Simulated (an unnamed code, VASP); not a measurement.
Two plane-wave programs on YbPb6Se8

```xyz
15
Lattice="7.5184 -0.1539 -0.0221 -0.0717 7.3628 -0.1183 0.0584 -0.0402 7.1842" Properties=species:S:1:pos:R:3 pbc="T T T"
Se    1.5255    1.9339    1.9965
Se    5.8010    5.6589    5.2185
Se    3.0239    0.8383    5.0078
Se    5.4453    2.5350    0.9671
Se    1.0350    5.4295    2.6091
Se    4.4533    6.0473    1.8004
Se    2.2107    4.4899    6.0066
Se    6.5145    1.8466    4.3978
Pb    1.8933    3.0205    3.9043
Pb    3.9608    1.6925    2.9334
Pb    2.8984    3.8677    1.7618
Pb    5.7754    4.1433    3.0284
Pb    3.2752    5.6483    4.1694
Pb    4.4518    3.3365    5.2995
Yb    0.2130    0.0022    0.2844
```

Alike in both runs: task single point; functional PBE; k mesh 3 × 3 × 3; no spin polarisation.

|  | VASP | unnamed code |
| --- | --- | --- |
| version | VASP 6.6.1 | unnamed code |
| potentials or method | VASP PAW PBE potentials, release 64 (Se, Pb_d, Yb), cutoff 520 eV | PAW plane waves |
| occupations | fermi-dirac, width 0.1 eV | fermi-dirac |
| valence electrons in the cell | 156 | 236 |

VASP gave:

| Item | Value |
| --- | --- |
| rms of the force components (eV/Å) | 4.549 |

Task: What did the unnamed code give for the same quantities?

Result: rms of the force components (eV/Å): 4.527.

Atom by atom the forces differ by 0.024 eV/Å (rms over components). VASP's potentials hold 156 valence electrons a cell and the unnamed code's 236, so a difference there can come from the potentials and not from the codes.

Spin-orbit coupling is off throughout.
